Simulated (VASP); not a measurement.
# Mg3S4 (Pm) in VASP: notebook

Runs on Mg3S4. Level: PBE. Tasks: single point.

Everything below comes from runs of VASP 6.6.1. Logs are shortened: lines on timing, memory, paths and dates and some standing lists are left out, and cuts for length are marked.

## 1. The cell of the first run

The structure is monoclinic, space group Pm (No. 6). Conventional cell: a = 6.373 Å, b = 3.679 Å, c = 6.373 Å, α = 90.00°, β = 109.47°, γ = 90.00°. Within 2.9 Å of S (site symmetry m) lie 5 Mg at 2.16 to 2.60 Å. S (site symmetry m) has 4 Mg at 2.60 to 2.89 Å within 3.4 Å. Within 2.7 Å of S (site symmetry m) lie 4 Mg at 2.06 to 2.60 Å. Within 3.4 Å of S (site symmetry m) lie 3 Mg at 2.60 Å. Within 2.7 Å of Mg (site symmetry m) lie 3 S at 2.06 to 2.16 Å and 1 Mg at 2.60 Å. Mg (site symmetry m) has 1 Mg at 2.60 Å and 6 S at 2.60 Å within 3.4 Å. Within 3.4 Å of Mg (site symmetry m) lie 6 S at 2.60 Å.

## 2. Single point, PBE

File INCAR:

```
SYSTEM = Mg3S4
ALGO = Normal
EDIFF = 1E-6
ENCUT = 520
GGA = PE
GGA_COMPAT = .False.
ISIF = 2
ISMEAR = 0
LASPH = .True.
LCHARG = .True.
LELF = .True.
LREAL = .False.
LVHAR = .True.
LWAVE = .False.
NBANDS = 24
NELM = 120
PREC = Accurate
SIGMA = 0.05
```

File KPOINTS:

```
k-points
0
Gamma
  2 2 4
  0 0 0
```

File POSCAR:

```
Mg3S4
1.0
    0.0000000000      5.2033000000      5.2033000000
    5.2033000000      0.0000000000      5.2033000000
    2.6016500000      2.6016500000      0.0000000000
S Mg
4 3
Direct
    0.2500000000      0.2500000000      0.5000000000
    0.2500000000      0.7500000000      0.5000000000
    0.7500000000      0.2500000000      0.5000000000
    0.7500000000      0.7500000000      0.5000000000
    0.0789088655      0.2315521880      0.1895145389
    0.5000000000      0.0000000000      0.0000000000
    0.5000000000      0.5000000000      0.0000000000
```

Potentials or basis: VASP PAW PBE potentials, release 64 (S, Mg).

Command:

```sh
$ cat potpaw_PBE.64/S/POTCAR potpaw_PBE.64/Mg/POTCAR > POTCAR
$ mpirun -np 1 vasp_std > vasp.out
```

OUTCAR:

```text
SYSTEM = Mg3S4
   EDIFF = 1E-6
   ENCUT = 520
   GGA = PE
   ISIF = 2
   ISMEAR = 0
   LASPH = .True.
   LREAL = .False.
   NELM = 120
   PREC = Accurate

 ion  position               nearest neighbor table
   1  0.250  0.250  0.500-   5 2.16   5 2.16   6 2.60   6 2.60   7 2.60
   2  0.250  0.750  0.500-   7 2.60   6 2.60   7 2.60   5 2.89
   3  0.750  0.250  0.500-   5 2.06   6 2.60   7 2.60   7 2.60
   4  0.750  0.750  0.500-   6 2.60   7 2.60   6 2.60
   5  0.079  0.232  0.190-   3 2.06   1 2.16   1 2.16   6 2.60   2 2.89
   6  0.500  0.000  0.000-   5 2.60   2 2.60   4 2.60   1 2.60   1 2.60   3 2.60   4 2.60
   7  0.500  0.500  0.000-   1 2.60   2 2.60   3 2.60   2 2.60   3 2.60   4 2.60

  LATTYP: Found a base centered orthorhombic cell.
 ALAT       =     7.3585774291
 B/A-ratio  =     1.4142135624
 C/A-ratio  =     0.5000000000

  Lattice vectors:

 A1 = (  -2.6016500000,   2.6016500000,  -5.2033000000)
 A2 = (  -2.6016500000,   2.6016500000,   5.2033000000)
 A3 = (   2.6016500000,   2.6016500000,   0.0000000000)

Analysis of symmetry for initial positions (statically):
=====================================================================
 Subroutine PRICEL returns:
 Original cell was already a primitive cell.

 Routine SETGRP: Setting up the symmetry group for a
 base centered orthorhombic supercell.

 Subroutine GETGRP returns: Found  1 space group operations
 (whereof  1 operations were pure point group operations)
 out of a pool of  8 trial point group operations.

The static configuration has the point symmetry C_1 .

Analysis of symmetry for dynamics (positions and initial velocities):
=====================================================================
 Subroutine PRICEL returns:
 Original cell was already a primitive cell.

 Routine SETGRP: Setting up the symmetry group for a
 base centered orthorhombic supercell.

 Subroutine GETGRP returns: Found  1 space group operations
 (whereof  1 operations were pure point group operations)
 out of a pool of  8 trial point group operations.

The dynamic configuration has the point symmetry C_1 .

 Subroutine INISYM returns: Found  1 space group operations
 (whereof  1 operations are pure point group operations),
 and found     1 'primitive' translations

----------------------------------------------------------------------------------------

                                     Primitive cell

  volume of cell :     140.8759

  direct lattice vectors                    reciprocal lattice vectors
     0.000000000  5.203300000  5.203300000    -0.096092864  0.096092864  0.096092864
     5.203300000  0.000000000  5.203300000     0.096092864 -0.096092864  0.096092864
     2.601650000  2.601650000  0.000000000     0.192185728  0.192185728 -0.192185728

  length of vectors
     7.358577429  7.358577429  3.679288715     0.166437723  0.166437723  0.332875446

  position of ions in fractional coordinates (direct lattice)
     0.250000000  0.250000000  0.500000000
     0.250000000  0.750000000  0.500000000
     0.750000000  0.250000000  0.500000000
     0.750000000  0.750000000  0.500000000
     0.078908865  0.231552188  0.189514539
     0.500000000  0.000000000  0.000000000
     0.500000000  0.500000000  0.000000000

  ion indices of the primitive-cell ions
   primitive index   ion index
                 1           1
                 2           2
                 3           3
                 4           4
                 5           5
                 6           6
                 7           7

----------------------------------------------------------------------------------------

 KPOINTS: k-points

Automatic generation of k-mesh.
 Grid dimensions read from file:
 generate k-points for:    2    2    4

 Generating k-lattice:

  Cartesian coordinates                     Fractional coordinates (reciprocal lattice)
    -0.048046432  0.048046432  0.048046432     0.500000000  0.000000000  0.000000000
     0.048046432 -0.048046432  0.048046432     0.000000000  0.500000000  0.000000000
     0.048046432  0.048046432 -0.048046432     0.000000000  0.000000000  0.250000000

  Length of vectors
     0.083218861  0.083218861  0.083218861

  Shift w.r.t. Gamma in fractional coordinates (k-lattice)
     0.000000000  0.000000000  0.000000000

 Subroutine IBZKPT returns following result:
 ===========================================

 Found     12 irreducible k-points:

 Following reciprocal coordinates:
            Coordinates               Weight
  0.000000  0.000000  0.000000      1.000000
  0.500000  0.000000  0.000000      1.000000
  0.000000  0.500000  0.000000      1.000000
  0.500000  0.500000  0.000000      1.000000
  0.000000  0.000000  0.250000      2.000000
  0.500000  0.500000  0.250000      2.000000
  0.500000  0.000000  0.250000      2.000000
  0.000000  0.500000  0.250000      2.000000
  0.000000  0.000000  0.500000      1.000000
  0.500000  0.000000  0.500000      1.000000
  0.000000  0.500000  0.500000      1.000000
  0.500000  0.500000  0.500000      1.000000
   k-points           NKPTS =     12   k-points in BZ     NKDIM =     12   number of bands    NBANDS=     24
   number of dos      NEDOS =    301   number of ions     NIONS =      7
   total plane-waves  NPLWV =  87808
   dimension x,y,z NGX =    56 NGY =   56 NGZ =   28
   dimension x,y,z NGXF=   112 NGYF=  112 NGZF=   56
   ions per type =               4   3
   NGX,Y,Z   is equivalent  to a cutoff of  12.65, 12.65, 12.65 a.u.
   NGXF,Y,Z  is equivalent  to a cutoff of  25.30, 25.30, 25.30 a.u.
 SYSTEM =  Mg3S4
   PREC   = accura    normal or accurate (medium, high low for compatibility)
   ISTART =      0    job   : 0-new  1-cont  2-samecut
   ICHARG =      2    charge: 1-file 2-atom 10-const
   ISPIN  =      1    spin polarized calculation?
   LNONCOLLINEAR =      F non collinear calculations
   LSORBIT =      F    spin-orbit coupling
   LASPH  =      T    aspherical Exc in radial PAW
   ENCUT  =  520.0 eV  38.22 Ry    6.18 a.u.  13.68 13.68  6.84*2*pi/ulx,y,z
   NELM   =    120;   NELMIN=  2; NELMDL= -5     # of ELM steps
   EDIFF  = 0.1E-05   stopping-criterion for ELM
   LREAL  =      F    real-space projection
   EDIFFG = 0.1E-04   stopping-criterion for IOM
   NSW    =      0    number of steps for IOM
   IBRION =     -1    ionic relax: 0-MD 1-quasi-New 2-CG
   NFREE  =      0    steps in history (QN), initial steepest desc. (CG)
   ISIF   =      2    stress and relaxation
   ISYM   =      2    0-nonsym 1-usesym 2-fastsym
   POTIM  = 0.5000    time-step for ionic-motion
   TEBEG  =    0.0;   TEEND  =   0.0 temperature during run
   PSTRESS=    0.0 pullay stress
   NELECT =      30.0000    total number of electrons
   NUPDOWN=      -1.0000    fix difference up-down
   EMIN   =  10.00;   EMAX   =-10.00  energy-range for DOS
   EFERMI =   0.00;   METHOD = LEGACY
   ISMEAR =     0;   SIGMA  =   0.05  broadening in eV -4-tet -1-fermi 0-gaus
   EFERMI_NEDOS =   21; number of points for ismear=-14 and -15
   IALGO  =     38    algorithm
   IMIX   =      4    mixing-type and parameters
     AMIX     =   0.40;   BMIX     =  1.00
     AMIX_MAG =   1.60;   BMIX_MAG =  1.00
  volume/ion in A,a.u.               =      20.13       135.81
  Fermi-wavevector in a.u.,A,eV,Ry     =   0.977619  1.847432 13.003622  0.955739
  Thomas-Fermi vector in A             =   2.108331
   LORBIT       =      0    0 simple, 1 ext, 2 COOP (PROOUT), +10 PAW based schemes
   GGA     = PE    functional components
   LHFCALC =     F    Hartree Fock is set to
   AEXX    =    0.0000 exact exchange contribution
   IVDW    =     0    specifies the selected vdW correction
   LEPSILON=     F    determine dielectric tensor
   LRPA    =     F    only Hartree local field effects (RPA)
 non-spin polarized calculation
 Gauss-broadening in eV      SIGMA  =   0.05
  energy-cutoff  :      520.00
  volume of cell :      140.88
 maximum number of plane-waves:      3822
 NGX is ok and might be reduce to    56
   NGX = 27   NGY = 27   NGZ = 13

 number of electron      29.9999999 magnetization

 Free energy of the ion-electron system (eV)
  ---------------------------------------------------
  ext. energy  EPLUGINS =         0.00000000
  ---------------------------------------------------
  free energy    TOTEN  =       -25.01806369 eV

  energy without entropy =      -25.00675320  energy(sigma->0) =      -25.01240845

 E-fermi :   2.4780     XC(G=0):  -9.0886

 val. band max:        2.4493534203   @ k =   0.0000   0.0000   0.0000
 cond. band min:       2.5179969255   @ k =   0.0000   0.0000   0.2500
 fundamental gap:      0.0686435052
 Fermi energy:         2.4779983327

 k-point     1 :       0.0000    0.0000    0.0000
  band No.  band energies     occupation
      1     -10.2232      2.00000
      2      -9.0374      2.00000
      3      -8.6606      2.00000
      4      -8.3006      2.00000
      5      -2.0421      2.00000
      6      -1.7069      2.00000
[... 16 lines left out ...]
     23       9.9564      0.00000
     24      10.2551      0.00000

 k-point     2 :       0.5000    0.0000    0.0000
  band No.  band energies     occupation
      1      -9.9957      2.00000
      2      -9.3061      2.00000
      3      -8.6290      2.00000
      4      -8.4559      2.00000
      5      -1.2918      2.00000
      6      -0.7647      2.00000
[... 16 lines left out ...]
     23      10.6475      0.00000
     24      10.7117      0.00000

 k-point     3 :       0.0000    0.5000    0.0000
  band No.  band energies     occupation
      1     -10.0377      2.00000
      2      -9.1505      2.00000
      3      -8.8298      2.00000
      4      -8.3655      2.00000
      5      -1.6780      2.00000
      6      -0.4988      2.00000
[... 16 lines left out ...]
     23      10.2810      0.00000
     24      10.4590      0.00000

 k-point     4 :       0.5000    0.5000    0.0000
  band No.  band energies     occupation
      1      -9.9208      2.00000
      2      -9.1935      2.00000
      3      -8.7848      2.00000
      4      -8.5794      2.00000
      5      -0.9696      2.00000
      6      -0.6626      2.00000
[... 16 lines left out ...]
     23      10.3697      0.00000
     24      10.5853      0.00000

 k-point     5 :       0.0000    0.0000    0.2500
  band No.  band energies     occupation
      1      -9.7848      2.00000
      2      -8.9189      2.00000
      3      -8.5319      2.00000
      4      -8.3489      2.00000
      5      -1.7630      2.00000
      6      -1.0661      2.00000
[... 16 lines left out ...]
     23      10.1805      0.00000
     24      10.5403      0.00000

 k-point     6 :       0.5000    0.5000    0.2500
  band No.  band energies     occupation
      1      -9.7848      2.00000
      2      -8.9189      2.00000
      3      -8.5319      2.00000
      4      -8.3489      2.00000
      5      -1.7630      2.00000
      6      -1.0661      2.00000
[... 16 lines left out ...]
     23      10.1805      0.00000
     24      10.5403      0.00000

 k-point     7 :       0.5000    0.0000    0.2500
  band No.  band energies     occupation
      1      -9.7295      2.00000
      2      -8.9294      2.00000
      3      -8.6746      2.00000
      4      -8.2872      2.00000
      5      -1.5446      2.00000
      6      -0.9810      2.00000
[... 16 lines left out ...]
     23      10.3708      0.00000
     24      10.6367      0.00000

 k-point     8 :       0.0000    0.5000    0.2500
  band No.  band energies     occupation
      1      -9.7295      2.00000
      2      -8.9294      2.00000
      3      -8.6746      2.00000
      4      -8.2872      2.00000
      5      -1.5445      2.00000
      6      -0.9811      2.00000
[... 16 lines left out ...]
     23      10.3707      0.00000
     24      10.6368      0.00000

 k-point     9 :       0.0000    0.0000    0.5000
  band No.  band energies     occupation
      1      -9.3547      2.00000
      2      -8.7462      2.00000
      3      -8.3191      2.00000
      4      -8.2929      2.00000
      5      -2.8437      2.00000
      6      -1.5195      2.00000
[... 16 lines left out ...]
     23      10.0643      0.00000
     24      10.4011      0.00000

 k-point    10 :       0.5000    0.0000    0.5000
  band No.  band energies     occupation
      1      -9.3409      2.00000
      2      -8.6879      2.00000
      3      -8.3913      2.00000
      4      -8.3583      2.00000
      5      -2.4718      2.00000
      6      -0.9331      2.00000
[... 16 lines left out ...]
     23      10.3072      0.00000
     24      10.3222      0.00000

 k-point    11 :       0.0000    0.5000    0.5000
  band No.  band energies     occupation
      1      -9.3415      2.00000
      2      -8.6794      2.00000
      3      -8.3972      2.00000
      4      -8.3579      2.00000
      5      -2.5330      2.00000
      6      -1.0839      2.00000
[... 16 lines left out ...]
     23      10.3427      0.00000
     24      10.5299      0.00000

 k-point    12 :       0.5000    0.5000    0.5000
  band No.  band energies     occupation
      1      -9.3742      2.00000
      2      -8.8031      2.00000
      3      -8.3161      2.00000
      4      -8.2682      2.00000
      5      -2.2176      2.00000
      6      -0.4795      2.00000
[... 16 lines left out ...]
     23      10.6403      0.00000
     24      10.7171      0.00000

------------------------ aborting loop because EDIFF is reached ----------------------------------------

  FORCE on cell =-STRESS in cart. coord.  units (eV):
  Direction    XX          YY          ZZ          XY          YZ          ZX
  --------------------------------------------------------------------------------------
  -------------------------------------------------------------------------------------
  Total        6.0904049      6.0880910      7.1293993      0.1055167      4.8385567     -4.8412762
  in kB       69.2660067     69.2396910     81.0824613      1.2000391     55.0287721    -55.0597001
  external PRESSURE =      73.1960530 kB  Pullay stress =       0.0000000 kB

 VOLUME and BASIS-vectors are now :
 -----------------------------------------------------------------------------
  energy-cutoff  :      520.00
  volume of cell :      140.88
      direct lattice vectors                 reciprocal lattice vectors
     0.000000000  5.203300000  5.203300000    -0.096092864  0.096092864  0.096092864
     5.203300000  0.000000000  5.203300000     0.096092864 -0.096092864  0.096092864
     2.601650000  2.601650000  0.000000000     0.192185728  0.192185728 -0.192185728

 POSITION                                       TOTAL-FORCE (eV/Angst)
 -----------------------------------------------------------------------------------
      2.60165      2.60165      2.60165        -1.110533      1.108081      2.624207
      5.20330      2.60165      5.20330         0.026486     -0.026502      0.504444
      2.60165      5.20330      5.20330         2.178892     -2.178627     -3.695204
      5.20330      5.20330      7.80495         0.143107     -0.143098     -0.130300
      1.69789      0.90364      1.61542        -0.010654      0.012808      0.007200
      0.00000      2.60165      2.60165        -1.210007      1.210048      0.567580
      2.60165      2.60165      5.20330        -0.017292      0.017290      0.122073
 -----------------------------------------------------------------------------------
    total drift:                                0.000056     -0.000055     -0.000049

  FREE ENERGIE OF THE ION-ELECTRON SYSTEM (eV)
  ---------------------------------------------------
  free  energy   TOTEN  =       -25.0180636907 eV

  energy  without entropy=      -25.0067532042  energy(sigma->0) =      -25.01240845
```

Wall time 59 s (1 thread of Intel Xeon 8481C, shared host); peak memory 0.28 GiB.

What came out:

```yaml
Free_energy: -25.0181 eV
Pressure: 7.3 GPa
Largest_force: 4.811 eV/Å
Band_gap_on_the_k_mesh: zero (bands 15 and 16 overlap by 0.84 eV)
```

Forces on the atoms (eV/Å):
```
S   -1.111  1.108  2.624
S    0.026 -0.027  0.504
S    2.179 -2.179 -3.695
S    0.143 -0.143 -0.130
Mg  -0.011  0.013  0.007
Mg  -1.210  1.210  0.568
Mg  -0.017  0.017  0.122
```

Stress tensor (GPa, compression positive):
```
 6.93  0.12 -5.51
 0.12  6.92  5.50
-5.51  5.50  8.11
```

Caveat: the k points lie up to 0.52 Å⁻¹ apart, too coarse for converged energies and pressures of a metal; forces of over 1 eV/Å act on the atoms, so gaps and moduli don't describe the material at rest.

## 3. Single point, PBE

File INCAR:

```
  PREC = Accurate
  ENCUT = 520
  EDIFF = 1E-6
  ISMEAR = 0
  SIGMA = 0.05
  LREAL = False
  LASPH = True
  NELM = 120
  ALGO = Normal
  ISIF = 2
  LWAVE = False
  LCHARG = False
  GGA = PE
  NBANDS = 24
  GGA_COMPAT = False
```

File KPOINTS:

```
regular mesh
0
Gamma
  2 2 4
```

POSCAR: that of step 2 with these lines changed.

```diff
@@ -12,3 +12,3 @@
     0.7500000000      0.7500000000      0.5000000000
-    0.0789088655      0.2315521880      0.1895145389
+    0.0383667096      0.3660698979      0.0955553207
     0.5000000000      0.0000000000      0.0000000000
```

Potentials or basis: VASP PAW PBE potentials, release 64 (S, Mg).

Command:

```sh
$ cat potpaw_PBE.64/S/POTCAR potpaw_PBE.64/Mg/POTCAR > POTCAR
$ mpirun -np 1 vasp_std > vasp.out
```

Wall time 62 s (1 thread of Intel Xeon 8481C, shared host); peak memory 0.28 GiB.

It converged, with:

- Free energy: -26.1990 eV
- Pressure: 2.9 GPa
- Largest force: 2.354 eV/Å
- Band gap on the k mesh: zero (bands 15 and 16 overlap by 0.84 eV)

Forces on the atoms (eV/Å):
```
S   -1.231  1.230  0.910
S   -0.148  0.148  0.027
S    0.676 -0.676 -2.151
S   -0.044  0.044 -0.128
Mg   1.197 -1.197  1.293
Mg  -0.437  0.437  0.044
Mg  -0.014  0.014  0.004
```

Stress tensor (GPa, compression positive):
```
 2.50  1.02 -1.80
 1.02  2.50  1.80
-1.80  1.80  3.57
```

Levels at points of the mesh, in eV from the Fermi level:
| k point | band 14 | band 15 | band 16 | band 17 | band 18 | band 19 |
| --- | --- | --- | --- | --- | --- | --- |
| (0.00, 0.00, 0.00) | 0.30 | 0.34 | 0.34 | 3.37 | 4.36 | 4.85 |
| (0.50, 0.00, 0.00) | -0.01 | 0.11 | 0.16 | 4.27 | 5.25 | 5.97 |
| (0.00, 0.50, 0.00) | -0.14 | 0.21 | 0.24 | 4.45 | 5.35 | 5.82 |
| (0.50, 0.50, 0.00) | -0.33 | -0.21 | -0.01 | 4.88 | 5.37 | 6.26 |
| (0.00, 0.00, 0.50) | -0.37 | -0.05 | -0.03 | 3.02 | 4.61 | 4.62 |
| (0.50, 0.00, 0.50) | -0.85 | -0.65 | -0.50 | 4.38 | 4.84 | 5.67 |
| (0.00, 0.50, 0.50) | -0.98 | -0.52 | -0.43 | 4.57 | 5.10 | 5.33 |
| (0.50, 0.50, 0.50) | -1.23 | -0.44 | -0.08 | 5.18 | 6.09 | 6.59 |

Caveat: the k points lie up to 0.52 Å⁻¹ apart, too coarse for converged energies and pressures of a metal; forces of over 1 eV/Å act on the atoms, so gaps and moduli don't describe the material at rest.

The gap in the log of VASP goes by the Fermi energy; the results here count the filled bands.